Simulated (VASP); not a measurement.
# Ga2AsP (R3m) in VASP: a series of runs, part 2 of 2

VASP 6.6.1. The steps go on from the part before.

## 3. Single point, LDA

INCAR

```
SYSTEM = Ga2AsP
PREC = Accurate
ENCUT = 500
EDIFF = 1E-6
ISMEAR = 0
SIGMA = 0.05
LREAL = .FALSE.
LASPH = .TRUE.
NELM = 120
ALGO = Normal
ISIF = 2
LWAVE = .FALSE.
LCHARG = .TRUE.
LELF = .TRUE.
LVHAR = .TRUE.
NBANDS = 26
GGA_COMPAT = .FALSE.
```

KPOINTS

```
Automatic mesh
0
G
  6 6 6
  0 0 0
```

POSCAR

```
Ga2AsP
1.0
    1.8492387819      1.0676585085      7.2466529423
   -1.8492387819      1.0676585085      7.2466529423
    0.0000000000     -2.1353170170      7.2466529423
Ga P As
2 1 1
Direct
    0.9975557000      0.9975557000      0.9975557000
    0.5024910400      0.5024910400      0.5024910400
    0.6250197800      0.6250197800      0.6250197800
    0.1249334700      0.1249334700      0.1249334700
```

Potentials or basis: VASP PAW LDA potentials, release 64 (Ga_d, P, As).

Command:

```bash
> cat potpaw_LDA.64/Ga_d/POTCAR potpaw_LDA.64/P/POTCAR potpaw_LDA.64/As/POTCAR > POTCAR
> mpirun -np 1 vasp_std > vasp.out
```

OUTCAR:

```text
SYSTEM = Ga2AsP
   PREC = Accurate
   ENCUT = 500
   EDIFF = 1E-6
   ISMEAR = 0
   LREAL = .FALSE.
   LASPH = .TRUE.
   NELM = 120
   ISIF = 2

 ion  position               nearest neighbor table
   1  0.998  0.998  0.998-   3 2.30   3 2.30   3 2.30   4 2.77
   2  0.502  0.502  0.502-   4 2.34   4 2.34   4 2.34   3 2.66
   3  0.625  0.625  0.625-   1 2.30   1 2.30   1 2.30   2 2.66
   4  0.125  0.125  0.125-   2 2.34   2 2.34   2 2.34   1 2.77

  LATTYP: Found a trigonal (rhomboedric) cell.
 ALAT       =     7.5547043377
 COS(alpha) =     0.8801657295

  Lattice vectors:

 A1 = (   1.8492387819,   1.0676585085,   7.2466529423)
 A2 = (  -1.8492387819,   1.0676585085,   7.2466529423)
 A3 = (   0.0000000000,  -2.1353170170,   7.2466529423)

Analysis of symmetry for initial positions (statically):
=====================================================================
 Subroutine PRICEL returns:
 Original cell was already a primitive cell.

 Routine SETGRP: Setting up the symmetry group for a
 trigonal (rhombohedral) supercell.

 Subroutine GETGRP returns: Found  6 space group operations
 (whereof  6 operations were pure point group operations)
 out of a pool of 12 trial point group operations.

The static configuration has the point symmetry C_3v.

Analysis of symmetry for dynamics (positions and initial velocities):
=====================================================================
 Subroutine PRICEL returns:
 Original cell was already a primitive cell.

 Routine SETGRP: Setting up the symmetry group for a
 trigonal (rhombohedral) supercell.

 Subroutine GETGRP returns: Found  6 space group operations
 (whereof  6 operations were pure point group operations)
 out of a pool of 12 trial point group operations.

The dynamic configuration has the point symmetry C_3v.

 Subroutine INISYM returns: Found  6 space group operations
 (whereof  6 operations are pure point group operations),
 and found     1 'primitive' translations

----------------------------------------------------------------------------------------

                                     Primitive cell

  volume of cell :      85.8448

  direct lattice vectors                    reciprocal lattice vectors
     1.849238782  1.067658509  7.246652942     0.270381524  0.156104846  0.045998247
    -1.849238782  1.067658509  7.246652942    -0.270381524  0.156104846  0.045998247
     0.000000000 -2.135317017  7.246652942     0.000000000 -0.312209691  0.045998247

  length of vectors
     7.554704338  7.554704338  7.554704338     0.315579990  0.315579990  0.315579990

  position of ions in fractional coordinates (direct lattice)
     0.997555700  0.997555700  0.997555700
     0.502491040  0.502491040  0.502491040
     0.625019780  0.625019780  0.625019780
     0.124933470  0.124933470  0.124933470

  ion indices of the primitive-cell ions
   primitive index   ion index
                 1           1
                 2           2
                 3           3
                 4           4

----------------------------------------------------------------------------------------

 KPOINTS: Automatic mesh

Automatic generation of k-mesh.
 Grid dimensions read from file:
 generate k-points for:    6    6    6

 Generating k-lattice:

  Cartesian coordinates                     Fractional coordinates (reciprocal lattice)
     0.045063587  0.026017474  0.007666375     0.166666667  0.000000000  0.000000000
    -0.045063587  0.026017474  0.007666375     0.000000000  0.166666667  0.000000000
     0.000000000 -0.052034949  0.007666375     0.000000000  0.000000000  0.166666667

  Length of vectors
     0.052596665  0.052596665  0.052596665

  Shift w.r.t. Gamma in fractional coordinates (k-lattice)
     0.000000000  0.000000000  0.000000000

 Subroutine IBZKPT returns following result:
 ===========================================

 Found     32 irreducible k-points:

 Following reciprocal coordinates:
            Coordinates               Weight
  0.000000  0.000000  0.000000      1.000000
  0.166667 -0.000000  0.000000      6.000000
  0.333333 -0.000000  0.000000      6.000000
  0.500000 -0.000000  0.000000      3.000000
  0.166667  0.166667 -0.000000      6.000000
  0.333333  0.166667  0.000000     12.000000
[... 16 lines left out ...]
  0.500000  0.500000  0.166667      6.000000
 -0.333333  0.500000  0.166667     12.000000
 [... further k-points ...]
   k-points           NKPTS =     32   k-points in BZ     NKDIM =     32   number of bands    NBANDS=     26
   number of dos      NEDOS =    301   number of ions     NIONS =      4
   total plane-waves  NPLWV = 175616
   dimension x,y,z NGX =    56 NGY =   56 NGZ =   56
   dimension x,y,z NGXF=   112 NGYF=  112 NGZF=  112
   ions per type =               2   1   1
   NGX,Y,Z   is equivalent  to a cutoff of  12.32, 12.32, 12.32 a.u.
   NGXF,Y,Z  is equivalent  to a cutoff of  24.65, 24.65, 24.65 a.u.
 SYSTEM =  Ga2AsP
   PREC   = accura    normal or accurate (medium, high low for compatibility)
   ISTART =      0    job   : 0-new  1-cont  2-samecut
   ICHARG =      2    charge: 1-file 2-atom 10-const
   ISPIN  =      1    spin polarized calculation?
   LNONCOLLINEAR =      F non collinear calculations
   LSORBIT =      F    spin-orbit coupling
   LASPH  =      T    aspherical Exc in radial PAW
   ENCUT  =  500.0 eV  36.75 Ry    6.06 a.u.  13.77 13.77 13.77*2*pi/ulx,y,z
   NELM   =    120;   NELMIN=  2; NELMDL= -5     # of ELM steps
   EDIFF  = 0.1E-05   stopping-criterion for ELM
   LREAL  =      F    real-space projection
   EDIFFG = 0.1E-04   stopping-criterion for IOM
   NSW    =      0    number of steps for IOM
   IBRION =     -1    ionic relax: 0-MD 1-quasi-New 2-CG
   NFREE  =      0    steps in history (QN), initial steepest desc. (CG)
   ISIF   =      2    stress and relaxation
   ISYM   =      2    0-nonsym 1-usesym 2-fastsym
   POTIM  = 0.5000    time-step for ionic-motion
   TEBEG  =    0.0;   TEEND  =   0.0 temperature during run
   PSTRESS=    0.0 pullay stress
   NELECT =      36.0000    total number of electrons
   NUPDOWN=      -1.0000    fix difference up-down
   EMIN   =  10.00;   EMAX   =-10.00  energy-range for DOS
   EFERMI =   0.00;   METHOD = LEGACY
   ISMEAR =     0;   SIGMA  =   0.05  broadening in eV -4-tet -1-fermi 0-gaus
   EFERMI_NEDOS =   21; number of points for ismear=-14 and -15
   IALGO  =     38    algorithm
   IMIX   =      4    mixing-type and parameters
     AMIX     =   0.40;   BMIX     =  1.00
     AMIX_MAG =   1.60;   BMIX_MAG =  1.00
  volume/ion in A,a.u.               =      21.46       144.83
  Fermi-wavevector in a.u.,A,eV,Ry     =   1.225381  2.315633 20.429929  1.501557
  Thomas-Fermi vector in A             =   2.360421
   LORBIT       =      0    0 simple, 1 ext, 2 COOP (PROOUT), +10 PAW based schemes
   GGA     = CA    functional components
   LHFCALC =     F    Hartree Fock is set to
   AEXX    =    0.0000 exact exchange contribution
   IVDW    =     0    specifies the selected vdW correction
   LEPSILON=     F    determine dielectric tensor
   LRPA    =     F    only Hartree local field effects (RPA)
 non-spin polarized calculation
 Gauss-broadening in eV      SIGMA  =   0.05
  energy-cutoff  :      500.00
  volume of cell :       85.84
 maximum number of plane-waves:      2211
   NGX = 27   NGY = 27   NGZ = 27

 number of electron      35.9999999 magnetization

 Free energy of the ion-electron system (eV)
  ---------------------------------------------------
  ext. energy  EPLUGINS =         0.00000000
  ---------------------------------------------------
  free energy    TOTEN  =       -19.20790190 eV

  energy without entropy =      -19.20703855  energy(sigma->0) =      -19.20747023

 E-fermi :   4.6352     XC(G=0): -10.0123

 val. band max:        4.6342678049   @ k =   0.0000   0.0000   0.0000
 cond. band min:       4.6641234870   @ k =   0.5000   0.5000   0.0000
 fundamental gap:      0.0298556821
 Fermi energy:         4.6351602900

 k-point     1 :       0.0000    0.0000    0.0000
  band No.  band energies     occupation
      1     -10.8683      2.00000
      2     -10.8353      2.00000
      3     -10.8353      2.00000
      4     -10.7426      2.00000
      5     -10.7426      2.00000
      6     -10.7073      2.00000
[... 18 lines left out ...]
     25       9.5122      0.00000
     26      11.8167      0.00000
[... 644 lines left out ...]
      4     -10.7750      2.00000
      5     -10.7496      2.00000
      6     -10.7205      2.00000
[... 18 lines left out ...]
     25      11.9952      0.00000
     26      13.0764      0.00000

 [... further k-points ...]
[... 5 lines left out ...]
  --------------------------------------------------------------------------------------
  -------------------------------------------------------------------------------------
  Total        4.7682485      4.7682485     -7.3198365      0.0000000      0.0000000      0.0000000
  in kB       88.9929066     88.9929066   -136.6148446      0.0000000      0.0000000      0.0000000
  external PRESSURE =      13.7903229 kB  Pullay stress =       0.0000000 kB

 VOLUME and BASIS-vectors are now :
 -----------------------------------------------------------------------------
  energy-cutoff  :      500.00
  volume of cell :       85.84
      direct lattice vectors                 reciprocal lattice vectors
     1.849238782  1.067658509  7.246652942     0.270381524  0.156104846  0.045998247
    -1.849238782  1.067658509  7.246652942    -0.270381524  0.156104846  0.045998247
     0.000000000 -2.135317017  7.246652942     0.000000000 -0.312209691  0.045998247

 POSITION                                       TOTAL-FORCE (eV/Angst)
 -----------------------------------------------------------------------------------
      0.00000      0.00000     21.68682         0.000000     -0.000000      0.378681
      0.00000      0.00000     10.92413         0.000000      0.000000      0.704117
      0.00000      0.00000     13.58790         0.000000      0.000000     -0.477812
      0.00000      0.00000      2.71605         0.000000      0.000000     -0.604986
 -----------------------------------------------------------------------------------
    total drift:                                0.000000      0.000000      0.000404

  FREE ENERGIE OF THE ION-ELECTRON SYSTEM (eV)
  ---------------------------------------------------
  free  energy   TOTEN  =       -19.2079018996 eV

  energy  without entropy=      -19.2070385549  energy(sigma->0) =      -19.20747023
```

OSZICAR:

```text
N       E                     dE             d eps       ncg     rms          rms(c)
DAV:   1     0.237439028389E+03    0.23744E+03   -0.16965E+04  1706   0.194E+03
DAV:   2     0.863594300971E+01   -0.22880E+03   -0.22010E+03  1800   0.428E+02
DAV:   3    -0.189881601609E+02   -0.27624E+02   -0.27240E+02  2086   0.120E+02
DAV:   4    -0.198795297838E+02   -0.89137E+00   -0.88827E+00  1930   0.226E+01
DAV:   5    -0.199011253035E+02   -0.21596E-01   -0.21569E-01  2190   0.330E+00    0.558E+00
DAV:   6    -0.193138251482E+02    0.58730E+00   -0.79981E-01  2320   0.126E+01    0.319E+00
DAV:   7    -0.192126944228E+02    0.10113E+00   -0.42217E-01  1968   0.384E+00    0.112E+00
DAV:   8    -0.192083072083E+02    0.43872E-02   -0.68471E-02  1908   0.286E+00    0.298E-01
DAV:   9    -0.192079595184E+02    0.34769E-03   -0.69478E-03  2268   0.124E+00    0.117E-01
DAV:  10    -0.192078928407E+02    0.66678E-04   -0.79854E-04  2094   0.302E-01    0.698E-02
DAV:  11    -0.192079062430E+02   -0.13402E-04   -0.15053E-04  2042   0.117E-01    0.123E-02
DAV:  12    -0.192079015478E+02    0.46952E-05   -0.33771E-05  2204   0.595E-02    0.914E-03
DAV:  13    -0.192079018996E+02   -0.35177E-06   -0.49060E-06  1834   0.225E-02
   1 F= -.19207902E+02 E0= -.19207470E+02  d E =-.863345E-03
```

stdout:

```text
POSCAR found type information on POSCAR GaP As
 POSCAR found :  3 types and       4 ions
 scaLAPACK will be used
 LDA part: xc-table for (Slater(with rela. corr.)+CA(PZ))
 , standard interpolation
 POSCAR, INCAR and KPOINTS ok, starting setup
 FFT: planning ... GRIDC
 FFT: planning ... GRID_SOFT
 FFT: planning ... GRID
 WAVECAR not read
 entering main loop
```

Wall time 3.1 min (1 thread of Intel Xeon 8481C, shared host); peak memory 0.35 GiB.

Results:

```
Free energy            : -19.2079 eV
Pressure               : 1.4 GPa
Largest force          : 0.704 eV/Å
Band gap on the k mesh : zero (filled and empty bands touch)
```

Forces in eV/Å, atoms in the order of the input:
```
Ga   0.000  0.000  0.379
Ga   0.000  0.000  0.704
P    0.000  0.000 -0.478
As   0.000  0.000 -0.605
```

Levels at points of the mesh, in eV from the Fermi level:
```csv
k point,band 15,band 16,band 17,band 18,band 19,band 20,band 21,band 22
"(0.00, 0.00, 0.00)",-0.98,-0.98,-0.36,0.00,0.00,2.16,3.19,4.00
"(0.50, 0.00, 0.00)",-3.67,-3.50,-2.52,-1.96,1.83,2.22,2.39,2.49
"(0.50, 0.50, 0.00)",-3.60,-2.70,-1.89,-1.69,0.03,0.40,1.73,3.40
"(0.50, 0.50, 0.50)",-0.90,-0.90,-0.14,-0.14,2.19,2.69,4.14,4.26
```

Caveat: the stress differs along the axes, from -14 to 9 GPa; semilocal functionals underestimate gaps, and a narrow one can read as zero.

The gap in the log of VASP goes by the Fermi energy; the results here count the filled bands.